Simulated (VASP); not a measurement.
Write the native input for VASP 6.6.1 that does the following.

| Quantity | Value |
| --- | --- |
| Task | single point |
| Functional | LDA |
| Potentials or basis | VASP PAW LDA potentials, release 64 (Si, O) |
| Cutoff | 600 eV |
| k mesh | 6 × 6 × 4 |
| Occupations | gaussian, width 0.05 eV |
| Spin | no spin polarisation |
| Dipole correction | no |
| Further INCAR settings | ALGO = Normal; EDIFF = 1e-06; NBANDS = 34 |

The structure of SiO2 lies in POSCAR:

```
SiO2
1.0
    4.8649246827      0.0000000000      0.0000000000
   -2.4324623414      4.2131483627      0.0000000000
    0.0000000000      0.0000000000      5.3638530568
Si O
3 6
Direct
    0.4703183357      0.0086414329      0.3304518529
    0.0005037727      0.4586778192      0.6602417628
    0.5268813066      0.5350189668      0.0093063842
    0.4169782034      0.2914030686      0.2396049333
    0.7483674569      0.1345119707      0.5303905872
    0.8565887307      0.5702142621      0.8944669680
    0.2673882465      0.3842040014      0.7800132955
    0.1552193494      0.7470254063      0.4635104089
    0.5594894895      0.8685367295      0.0920138070
```

One way to write it, as run:

INCAR

```
SYSTEM = SiO2
  PREC = Accurate
  ENCUT = 600
  EDIFF = 1E-6
  ISMEAR = 0
  SIGMA = 0.05
  LREAL = .FALSE.
  LASPH = .TRUE.
  NELM = 120
  ALGO = Normal
  ISIF = 2
  LWAVE = .FALSE.
  LCHARG = .FALSE.
  GGA = CA
  NBANDS = 34
  GGA_COMPAT = .FALSE.
```

KPOINTS

```
regular mesh
0
G
  6 6 4
  0 0 0
```

Potentials or basis: VASP PAW LDA potentials, release 64 (Si, O).

Command:

```console
$ cat potpaw_LDA.64/Si/POTCAR potpaw_LDA.64/O/POTCAR > POTCAR
$ mpirun -np 1 vasp_std > vasp.out
```

Results of the run:

```yaml
Pressure: -1.0 GPa
Largest_force: 2.069 eV/Å
Band_gap_on_the_k_mesh: 5.60 eV, indirect (least direct gap 5.75 eV)
```

Caveat: forces of over 1 eV/Å act on the atoms, so gaps and moduli don't describe the material at rest.

It took 8.3 min on 1 thread of AMD EPYC 7R13, with other jobs on the host, peak memory 0.34 GiB.
